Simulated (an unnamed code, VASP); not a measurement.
# AlGa3N4: VASP beside the unnamed code

```xyz
8
Lattice="4.2421 0.0000 0.0000 0.0000 4.2421 0.0000 0.0000 0.0000 4.2421" Properties=species:S:1:pos:R:3 pbc="T T T"
Al    0.0000    0.0000    0.0000
Ga    2.1210    2.1210    0.0000
Ga    2.1210    0.0000    2.1210
Ga    0.0000    2.1210    2.1210
N     3.2019    3.2019    1.0401
N     3.2019    1.0401    3.2019
N     1.0401    3.2019    3.2019
N     1.0401    1.0401    1.0401
```

Alike in both runs: task single point; functional LDA; k mesh 6 × 6 × 6; occupations gaussian, width 0.05 eV; no spin polarisation.

|  | VASP | unnamed code |
| --- | --- | --- |
| version | VASP 6.6.1 | unnamed code |
| potentials or method | VASP PAW LDA potentials, release 64 (Al, Ga_d, N), cutoff 520 eV | scalar-relativistic, plane waves, PAW |
| valence electrons in the cell | 62 | 62 |

```tsv
	VASP	unnamed code	unnamed code less VASP
gap on the k mesh at the Fermi level (eV)	3.45	3.46	+0.015
least direct gap on the mesh (eV)	3.45	3.46	+0.015
rms of the force components (eV/Å)	0.045	0.032	-0.0128
```

LDA's correlation is that of Perdew and Zunger in VASP and of Perdew and Wang (1992) in the unnamed code. Atom by atom the forces differ by 0.013 eV/Å (rms over components).

Run times:

|  | VASP | unnamed code |
| --- | --- | --- |
| wall time | not given | 3.4 s |
| run on | 1 core | 2 threads |
| processor | Intel Xeon 6975P-C (Granite Rapids) | Arm Neoverse V2 |
| launch command | `mpirun -np 1 vasp_std > vasp.out` | `dft run input.yaml --threads 2 --pin off --max-ram 4096MiB --backend cpu --events-out ev --progress --plain --runs-dir out` |

Each time is that of a single run on a shared host, so it is rough. A run may also have computed things that aren't shown. The unnamed code was a development build. These times show the scale of the cost.
